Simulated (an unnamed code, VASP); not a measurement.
Sn2Ge3 in VASP and in the unnamed code

INCAR

```
PREC = Accurate ; ENCUT = 520
EDIFF = 1E-6 ; ISMEAR = 0
SIGMA = 0.1 ; LREAL = False
LASPH = True ; NELM = 80
ALGO = Normal ; ISIF = 2
LWAVE = False ; LCHARG = False
GGA = PE ; NBANDS = 43
```

KPOINTS

```
Automatic mesh
0
Gamma
  4 4 4
```

File POSCAR:

```
Sn2Ge3
1.0
    4.5886554900      0.0000000000      0.0000000000
    0.0000000000      4.5886554900      0.0000000000
    0.0000000000      0.0000000000      6.1565575000
Sn Ge
2 3
Direct
    0.0000000000      0.5000000000      0.5000000000
    0.5000000000      0.0000000000      0.5000000000
    0.5000000000      0.5000000000      0.7552516700
    0.5000000000      0.5000000000      0.2447483300
    0.0000000000      0.0000000000      0.0000000000
```

Input for the unnamed code:

```yaml
crystal:
  lattice:
    - [4.58865549, 0.0, 0.0]
    - [0.0, 4.58865549, 0.0]
    - [0.0, 0.0, 6.1565575]
  atoms:
    - { symbol: Sn, position: [0.0, 0.5, 0.5] }
    - { symbol: Sn, position: [0.5, 0.0, 0.5] }
    - { symbol: Ge, position: [0.5, 0.5, 0.75525167] }
    - { symbol: Ge, position: [0.5, 0.5, 0.24474833] }
    - { symbol: Ge, position: [0.0, 0.0, 0.0] }
basis:
  ecutwfc: 420
kpoints:
  mp_grid: { grid: [4, 4, 4] }
hamiltonian:
  xc: pbe
scf:
  occupations: { method: gaussian, width: 0.1 }
  lower_state_search: "off"
output:
  forces: true
  stress: true
  eigenvalues: true
```

Alike in both runs: task single point; functional PBE; k mesh 4 × 4 × 4; occupations gaussian, width 0.1 eV; no spin polarisation.

|  | VASP | unnamed code |
| --- | --- | --- |
| version | VASP 6.6.1 | unnamed code |
| potentials or method | VASP PAW PBE potentials, release 64 (Sn_d, Ge_d) | scalar-relativistic, plane waves, PAW |
| plane-wave cutoff (eV) | 520 | 420 |
| valence electrons in the cell | 70 | 70 |

|  | VASP | unnamed code | unnamed code less VASP |
| --- | --- | --- | --- |
| gap on the k mesh at the Fermi level (eV) | none | none | - |
| pressure (GPa) | 2.9 | 3.0 | +0.02 |
| traceless stress, the component that is largest in VASP (GPa) | 1.00 | 0.99 | -0.011 |
| rms of the force components (eV/Å) | 1.066 | 1.064 | -0.0024 |

Atom by atom the forces differ by 0.002 eV/Å (rms over components). A gap of «none» marks a metal or a gap that the smearing closes. The functional is the same, so the differences come from potentials, cutoffs and numerics.

Cost of the runs:

|  | VASP | unnamed code |
| --- | --- | --- |
| wall time | not given | 8 s |
| run on | 1 core | 1 thread |
| processor | Intel Xeon 8259CL | Arm Neoverse V1 |
| launch command | `mpirun -np 1 vasp_std > vasp.out` | `dft run input.yaml --threads 1 --pin off --max-ram 2560MiB --backend cpu --events-out ev --progress --plain --runs-dir out` |

Each time is that of a single run on a host shared with other jobs, which can slow it. A time includes anything else that the run computed. The unnamed code was a development build. These times show the scale of the cost.
